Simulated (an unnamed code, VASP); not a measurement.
## Cs2BaOs2 in VASP and in the unnamed code

```
Cs Ba Os
1.0
     4.10392    0.00000    0.00000
    -2.05196    3.55410    0.00000
     0.00000    0.00000   15.31248
Cs Ba Os
2 1 2
Direct
  0.33333 0.66667 0.70392
  0.66667 0.33333 0.29608
  0.00000 0.00000 0.00000
  0.33333 0.66667 0.48591
  0.66667 0.33333 0.51409
```

Change from the starting cell: species swapped into the CaCu2S2 type (P-3m1, No. 164).

Alike in both runs: functional PBE; k mesh 12 × 12 × 4; occupations gaussian, width 0.1 eV; no spin polarisation.

The unnamed code relaxed the structure, and its values are those at the end. VASP's run is a single point on that final structure, the one shown.

```csv
,VASP,unnamed code
version,VASP 6.6.1,unnamed code
potentials or method,"VASP PAW PBE potentials, release 64 (Cs_sv, Ba_sv, Os)","scalar-relativistic, plane waves, PAW"
plane-wave cutoff (eV),520,420
valence electrons in the cell,44,60
```

|  | VASP | unnamed code | unnamed code less VASP |
| --- | --- | --- | --- |
| gap on the k mesh at the Fermi level (eV) | none | none | - |
| pressure (GPa) | -0.1 | 0.0 | +0.09 |
| rms of the force components (eV/Å) | 0.012 | 0.004 | -0.0080 |

A gap of «none» marks a metal or a gap that the smearing closes. The functional is the same, so the differences come from potentials, cutoffs and numerics. VASP's potentials hold 44 valence electrons a cell and the unnamed code's 60, so a difference there can come from the potentials and not from the codes.

Spin-orbit coupling is off throughout.

Cost of the runs:

- unnamed code: 140 s of wall time on 1 thread of an AMD EPYC 7B13 (Zen 3), started by `dft run input.yaml --threads 1 --pin off --max-ram 2560MiB --backend cpu --events-out ev --progress --plain --runs-dir out`.

Each run was timed once on a host shared with other jobs, which can slow it. The unnamed code's time covers its whole relaxation, of 6 steps. The unnamed code was a development build.
